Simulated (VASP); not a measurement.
Wanted: the native input for a VASP 6.6.1 run.

| Quantity | Value |
| --- | --- |
| Task | single point |
| Functional | PBE |
| Potentials or basis | VASP PAW PBE potentials, release 64 (W_sv, Cl) |
| Cutoff | 500 eV |
| k mesh | 6 × 6 × 3 |
| Occupations | gaussian, width 0.2 eV |
| Spin | no spin polarisation |
| Dipole correction | no |
| Further INCAR settings | ALGO = Normal; EDIFF = 1e-06; NBANDS = 32 |

The structure of W3Cl lies in POSCAR:

```
W3Cl
1.0
    3.0371696696      0.0000000000      0.0000000000
    0.0000000000      3.0371696696      0.0000000000
    0.0000000000      0.0000000000      7.1148059326
W Cl
3 1
Direct
    0.0000000000      0.0000000000      0.7678124385
    0.0000000000      0.0000000000      0.2321875615
    0.5000000000      0.5000000000      0.0000000000
    0.5000000000      0.5000000000      0.5000000000
```

The cell was generated, and may not be a known phase.

These files were run (other wordings do the same):

INCAR

```
PREC = Accurate ; ENCUT = 500
EDIFF = 1E-6 ; ISMEAR = 0
SIGMA = 0.2 ; LREAL = False
LASPH = True ; NELM = 120
ALGO = Normal ; ISIF = 2
LWAVE = False ; LCHARG = False
GGA = PE ; NBANDS = 32
GGA_COMPAT = False
```

KPOINTS

```
regular mesh
0
Gamma
  6 6 3
```

Potentials or basis: VASP PAW PBE potentials, release 64 (W_sv, Cl).

The run is started by

```console
$ cat potpaw_PBE.64/W_sv/POTCAR potpaw_PBE.64/Cl/POTCAR > POTCAR
$ mpirun -np 1 vasp_std > vasp.out
```

It gave:

```yaml
Pressure: 0.6 GPa
Largest_force: 0.044 eV/Å
Band_gap_on_the_k_mesh: zero (an odd number of electrons rules out a gap without spin polarisation)
```

Caveat: spin-orbit coupling is left out, which moves the levels of the heavy elements.

Run time: 35 s on 1 thread of Intel(R) Xeon(R) Processor (Emerald Rapids), on a shared host, peak memory 0.19 GiB.
